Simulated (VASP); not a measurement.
# Ga3Se in VASP: notebook

Aim: see how the results for Ga3Se move with the level of theory and the settings. Levels: PBE0, PBEsol, LDA. Tasks: single point.

Program: VASP 6.6.1. These are calculated values, not measurements. Logs are shortened: lines on timing, memory, paths and dates and some standing lists are left out, and cuts for length are marked.

### Step 1. The cell of the first run

Symmetry: Pm-3m, No. 221, cubic system. Conventional cell: a = 4.432 Å, b = 4.432 Å, c = 4.432 Å, α = 90.00°, β = 90.00°, γ = 90.00°. Within 4.1 Å of Se (site symmetry m-3m) lie 12 Ga at 3.13 Å. Within 4.1 Å of Ga (site symmetry 4/mmm) lie 4 Se at 3.13 Å and 8 Ga at 3.13 Å.

### Step 2. Single point, PBE0

File POSCAR:

```
Ga3Se
1.0
    4.4324650000      0.0000000000      0.0000000000
    0.0000000000      4.4324650000      0.0000000000
    0.0000000000      0.0000000000      4.4324650000
Se Ga
1 3
Direct
    0.0000000000      0.0000000000      0.0000000000
    0.5000000000      0.5000000000      0.0000000000
    0.5000000000      0.0000000000      0.5000000000
    0.0000000000      0.5000000000      0.5000000000
```

File INCAR.step1:

```
SYSTEM = Ga3Se
  PREC = Accurate
  ENCUT = 520
  EDIFF = 1E-5
  ISMEAR = -1
  SIGMA = 0.05
  LREAL = .False.
  LASPH = .True.
  NELM = 100
  ALGO = Normal
  ISIF = 2
  LWAVE = .True.
  LCHARG = .False.
  NBANDS = 30
  GGA = PE
  KPAR = 4
```

File INCAR.step2:

```
SYSTEM = Ga3Se
  PREC = Accurate
  ENCUT = 520
  EDIFF = 1E-6
  ISMEAR = -1
  SIGMA = 0.05
  LREAL = .False.
  LASPH = .True.
  NELM = 100
  ALGO = Normal
  ISIF = 2
  LWAVE = .False.
  LCHARG = .False.
  GGA = PE
  LHFCALC = .True.
  AEXX = 0.25
  PRECFOCK = Normal
  NBANDS = 30
  ISTART = 1
  KPAR = 4
```

File KPOINTS:

```
regular mesh
0
Gamma
  4 4 4
  0 0 0
```

Potentials or basis: VASP PAW PBE potentials, release 64 (Se, Ga_d).

On the command line:

```sh
$ cat potpaw_PBE.64/Se/POTCAR potpaw_PBE.64/Ga_d/POTCAR > POTCAR
$ cp INCAR.step1 INCAR
$ mpirun -np 4 vasp_std > vasp.out
$ cp INCAR.step2 INCAR
$ mpirun -np 4 vasp_std > vasp.out
```

OUTCAR:

```text
SYSTEM = Ga3Se
   PREC = Accurate
   ENCUT = 520
   EDIFF = 1E-6
   ISMEAR = -1
   LREAL = .False.
   LASPH = .True.
   NELM = 100
   ISIF = 2
   GGA = PE
   LHFCALC = .True.
   AEXX = 0.25
   PRECFOCK = Normal
   ISTART = 1

 ion  position               nearest neighbor table
   1  0.000  0.000  0.000-
   2  0.500  0.500  0.000-
   3  0.500  0.000  0.500-
   4  0.000  0.500  0.500-

  LATTYP: Found a simple cubic cell.
 ALAT       =     4.4324650000

  Lattice vectors:

 A1 = (   4.4324650000,   0.0000000000,   0.0000000000)
 A2 = (   0.0000000000,   4.4324650000,   0.0000000000)
 A3 = (   0.0000000000,   0.0000000000,   4.4324650000)

Analysis of symmetry for initial positions (statically):
=====================================================================
 Subroutine PRICEL returns:
 Original cell was already a primitive cell.

 Routine SETGRP: Setting up the symmetry group for a
 simple cubic supercell.

 Subroutine GETGRP returns: Found 48 space group operations
 (whereof 48 operations were pure point group operations)
 out of a pool of 48 trial point group operations.

The static configuration has the point symmetry O_h .

Analysis of symmetry for dynamics (positions and initial velocities):
=====================================================================
 Subroutine PRICEL returns:
 Original cell was already a primitive cell.

 Routine SETGRP: Setting up the symmetry group for a
 simple cubic supercell.

 Subroutine GETGRP returns: Found 48 space group operations
 (whereof 48 operations were pure point group operations)
 out of a pool of 48 trial point group operations.

The dynamic configuration has the point symmetry O_h .

 Subroutine INISYM returns: Found 48 space group operations
 (whereof 48 operations are pure point group operations),
 and found     1 'primitive' translations

----------------------------------------------------------------------------------------

                                     Primitive cell

  volume of cell :      87.0835

  direct lattice vectors                    reciprocal lattice vectors
     4.432465000  0.000000000  0.000000000     0.225608098  0.000000000  0.000000000
     0.000000000  4.432465000  0.000000000     0.000000000  0.225608098  0.000000000
     0.000000000  0.000000000  4.432465000     0.000000000  0.000000000  0.225608098

  length of vectors
     4.432465000  4.432465000  4.432465000     0.225608098  0.225608098  0.225608098

  position of ions in fractional coordinates (direct lattice)
     0.000000000  0.000000000  0.000000000
     0.500000000  0.500000000  0.000000000
     0.500000000  0.000000000  0.500000000
     0.000000000  0.500000000  0.500000000

  ion indices of the primitive-cell ions
   primitive index   ion index
                 1           1
                 2           2
                 3           3
                 4           4

----------------------------------------------------------------------------------------

 KPOINTS: regular mesh

Automatic generation of k-mesh.
 Grid dimensions read from file:
 generate k-points for:    4    4    4

 Generating k-lattice:

  Cartesian coordinates                     Fractional coordinates (reciprocal lattice)
     0.056402025  0.000000000  0.000000000     0.250000000  0.000000000  0.000000000
     0.000000000  0.056402025  0.000000000     0.000000000  0.250000000  0.000000000
     0.000000000  0.000000000  0.056402025     0.000000000  0.000000000  0.250000000

  Length of vectors
     0.056402025  0.056402025  0.056402025

  Shift w.r.t. Gamma in fractional coordinates (k-lattice)
     0.000000000  0.000000000  0.000000000

 Subroutine IBZKPT returns following result:
 ===========================================

 Found     10 irreducible k-points:

 Following reciprocal coordinates:
            Coordinates               Weight
  0.000000  0.000000  0.000000      1.000000
  0.250000  0.000000  0.000000      6.000000
  0.500000  0.000000  0.000000      3.000000
  0.250000  0.250000  0.000000     12.000000
  0.500000  0.250000  0.000000     12.000000
  0.500000  0.500000  0.000000      3.000000
  0.250000  0.250000  0.250000      8.000000
  0.500000  0.250000  0.250000     12.000000
  0.500000  0.500000  0.250000      6.000000
  0.500000  0.500000  0.500000      1.000000
   k-points           NKPTS =     10   k-points in BZ     NKDIM =     64   number of bands    NBANDS=     30
   number of dos      NEDOS =    301   number of ions     NIONS =      4
   total plane-waves  NPLWV =  46656
   dimension x,y,z NGX =    36 NGY =   36 NGZ =   36
   dimension x,y,z NGXF=    72 NGYF=   72 NGZF=   72
   ions per type =               1   3
   NGX,Y,Z   is equivalent  to a cutoff of  13.50, 13.50, 13.50 a.u.
   NGXF,Y,Z  is equivalent  to a cutoff of  27.00, 27.00, 27.00 a.u.
 SYSTEM =  Ga3Se
   PREC   = accura    normal or accurate (medium, high low for compatibility)
   ISTART =      1    job   : 0-new  1-cont  2-samecut
   ICHARG =      0    charge: 1-file 2-atom 10-const
   ISPIN  =      1    spin polarized calculation?
   LNONCOLLINEAR =      F non collinear calculations
   LSORBIT =      F    spin-orbit coupling
   LASPH  =      T    aspherical Exc in radial PAW
   ENCUT  =  520.0 eV  38.22 Ry    6.18 a.u.   8.24  8.24  8.24*2*pi/ulx,y,z
   NELM   =    100;   NELMIN=  2; NELMDL=  0     # of ELM steps
   EDIFF  = 0.1E-05   stopping-criterion for ELM
   LREAL  =      F    real-space projection
   EDIFFG = 0.1E-04   stopping-criterion for IOM
   NSW    =      0    number of steps for IOM
   IBRION =     -1    ionic relax: 0-MD 1-quasi-New 2-CG
   NFREE  =      0    steps in history (QN), initial steepest desc. (CG)
   ISIF   =      2    stress and relaxation
   ISYM   =      3    0-nonsym 1-usesym 2-fastsym
   POTIM  = 0.5000    time-step for ionic-motion
   TEBEG  =    0.0;   TEEND  =   0.0 temperature during run
   PSTRESS=    0.0 pullay stress
   NELECT =      45.0000    total number of electrons
   NUPDOWN=      -1.0000    fix difference up-down
   EMIN   =  10.00;   EMAX   =-10.00  energy-range for DOS
   EFERMI =   0.00;   METHOD = LEGACY
   ISMEAR =    -1;   SIGMA  =   0.05  broadening in eV -4-tet -1-fermi 0-gaus
   EFERMI_NEDOS =   21; number of points for ismear=-14 and -15
   IALGO  =     38    algorithm
   IMIX   =      1    mixing-type and parameters
     AMIX     =   0.40;   BMIX     =  1.00
     AMIX_MAG =   1.60;   BMIX_MAG =  1.00
  volume/ion in A,a.u.               =      21.77       146.92
  Fermi-wavevector in a.u.,A,eV,Ry     =   1.313713  2.482557 23.481488  1.725841
  Thomas-Fermi vector in A             =   2.444016
   LORBIT       =      0    0 simple, 1 ext, 2 COOP (PROOUT), +10 PAW based schemes
   GGA     = PE    functional components
   LHFCALC =     T    Hartree Fock is set to
   PRECFOCK=normal    Normal, Fast or Accurate (Low or Medium for compatibility)
   ENCUT4O =  -1.0   cutoff for four orbital integrals eV
   NKREDX  =     1    reduce k-point grid by
   NKREDY  =     1    reduce k-point grid by
   NKREDZ  =     1    reduce k-point grid by
   AEXX    =    0.2500 exact exchange contribution
   HFSCREEN=    0.0000 screening length (either q_TF or 0.3 A-1)
   HFSCREENC=   0.0000 screening length for correlation (either q_TF or 0.3 A-1)
   ENCUTFOCK=  -1.0 apply spherical cutoff to Coloumb kernel
   IVDW    =     0    specifies the selected vdW correction
   LEPSILON=     F    determine dielectric tensor
   LRPA    =     F    only Hartree local field effects (RPA)
 non-spin polarized calculation
  energy-cutoff  :      520.00
  volume of cell :       87.08
 maximum number of plane-waves:      2360
 NGX is ok and might be reduce to    36
  NGX = 28; NGY = 28; NGZ = 28

 number of electron      44.9999944 magnetization

 Free energy of the ion-electron system (eV)
  ---------------------------------------------------
  ext. energy  EPLUGINS =         0.00000000
  ---------------------------------------------------
  free energy    TOTEN  =       -15.73227040 eV

  energy without entropy =      -15.72025672  energy(sigma->0) =      -15.72626356

 E-fermi :   4.5175     XC(G=0):  -8.0949

 val. band max:        4.4826863146   @ k =   0.5000   0.2500   0.2500
 cond. band min:       5.2496791642   @ k =   0.5000   0.2500   0.0000
 fundamental gap:      0.7669928496
 Fermi energy:         4.5174781478

 k-point     1 :       0.0000    0.0000    0.0000
  band No.  band energies     occupation
      1     -13.7722      2.00000
      2     -13.7685      2.00000
      3     -13.7685      2.00000
      4     -13.7685      2.00000
      5     -13.7199      2.00000
      6     -13.7199      2.00000
[... 22 lines left out ...]
     29      11.3443      0.00000
     30      12.6234      0.00000

 k-point     2 :       0.2500    0.0000    0.0000
  band No.  band energies     occupation
      1     -13.7622      2.00000
      2     -13.7438      2.00000
      3     -13.7401      2.00000
      4     -13.7401      2.00000
      5     -13.7159      2.00000
      6     -13.7006      2.00000
[... 22 lines left out ...]
     29      12.7455      0.00000
     30      13.0115      0.00000

 k-point     3 :       0.5000    0.0000    0.0000
  band No.  band energies     occupation
      1     -13.7551      2.00000
      2     -13.7181      2.00000
      3     -13.6922      2.00000
      4     -13.6922      2.00000
      5     -13.6916      2.00000
      6     -13.6712      2.00000
[... 22 lines left out ...]
     29      10.1713      0.00000
     30      11.8823      0.00000

 k-point     4 :       0.2500    0.2500    0.0000
  band No.  band energies     occupation
      1     -13.7436      2.00000
      2     -13.7398      2.00000
      3     -13.7241      2.00000
      4     -13.7116      2.00000
      5     -13.7060      2.00000
      6     -13.6877      2.00000
[... 154 lines left out ...]
     29      11.9153      0.00000
     30      12.1325      0.00000

 k-point     9 :       0.5000    0.5000    0.2500
  band No.  band energies     occupation
      1     -13.7712      2.00000
      2     -13.7144      2.00000
      3     -13.7144      2.00000
      4     -13.7034      2.00000
      5     -13.6932      2.00000
      6     -13.6932      2.00000
[... 22 lines left out ...]
     29      12.1151      0.00000
     30      13.8748      0.00000

 k-point    10 :       0.5000    0.5000    0.5000
  band No.  band energies     occupation
      1     -13.8043      2.00000
      2     -13.7159      2.00000
      3     -13.7159      2.00000
      4     -13.7159      2.00000
      5     -13.7117      2.00000
      6     -13.7117      2.00000
[... 22 lines left out ...]
     29      14.5104      0.00000
     30      14.5104      0.00000

------------------------ aborting loop because EDIFF is reached ----------------------------------------

  FORCE on cell =-STRESS in cart. coord.  units (eV):
  Direction    XX          YY          ZZ          XY          YZ          ZX
  --------------------------------------------------------------------------------------
  -------------------------------------------------------------------------------------
  Total       -0.4862115     -0.4862115     -0.4862115      0.0000000     -0.0000000     -0.0000000
  in kB       -8.9454026     -8.9454026     -8.9454026      0.0000000     -0.0000000     -0.0000000
  external PRESSURE =      -8.9454026 kB  Pullay stress =       0.0000000 kB

 VOLUME and BASIS-vectors are now :
 -----------------------------------------------------------------------------
  energy-cutoff  :      520.00
  volume of cell :       87.08
      direct lattice vectors                 reciprocal lattice vectors
     4.432465000  0.000000000  0.000000000     0.225608098  0.000000000  0.000000000
     0.000000000  4.432465000  0.000000000     0.000000000  0.225608098  0.000000000
     0.000000000  0.000000000  4.432465000     0.000000000  0.000000000  0.225608098

 POSITION                                       TOTAL-FORCE (eV/Angst)
 -----------------------------------------------------------------------------------
      0.00000      0.00000      0.00000         0.000000      0.000000      0.000000
      2.21623      2.21623      0.00000         0.000000      0.000000      0.000000
      2.21623      0.00000      2.21623         0.000000      0.000000      0.000000
      0.00000      2.21623      2.21623         0.000000      0.000000      0.000000
 -----------------------------------------------------------------------------------
    total drift:                               -0.000000     -0.000000      0.000000

  FREE ENERGIE OF THE ION-ELECTRON SYSTEM (eV)
  ---------------------------------------------------
  free  energy   TOTEN  =       -15.7322703951 eV

  energy  without entropy=      -15.7202567238  energy(sigma->0) =      -15.72626356
```

It took 21 min on 4 MPI ranks of Intel Xeon Platinum 8375C at 2.90GHz (Ice Lake), shared host; peak memory 0.25 GiB.

What came out:

```
Free energy            : -15.7323 eV
Pressure               : -0.9 GPa
Band gap on the k mesh : zero (an odd number of electrons rules out a gap without spin polarisation)
```

Levels at points of the mesh, in eV from the Fermi level:
| k point | band 19 | band 20 | band 21 | band 22 | band 23 | band 24 | band 25 | band 26 | band 27 | band 28 |
| --- | --- | --- | --- | --- | --- | --- | --- | --- | --- | --- |
| (0.00, 0.00, 0.00) | -4.61 | -4.61 | -3.39 | -3.39 | 2.30 | 2.30 | 2.30 | 5.48 | 5.48 | 5.48 |
| (0.50, 0.00, 0.00) | -3.57 | -3.57 | -2.61 | -1.61 | -0.34 | -0.34 | 1.82 | 4.95 | 5.21 | 5.21 |
| (0.50, 0.50, 0.00) | -7.61 | -2.87 | -1.11 | -1.11 | -0.86 | 1.96 | 2.37 | 2.37 | 2.49 | 6.45 |
| (0.50, 0.50, 0.50) | -6.05 | -5.92 | -5.92 | -5.92 | -4.35 | 5.03 | 5.03 | 5.03 | 9.90 | 9.91 |

Caveat: the PAW data sets were made with another functional, which shifts forces and pressure a little.

(Continued in part 2 of 2.)
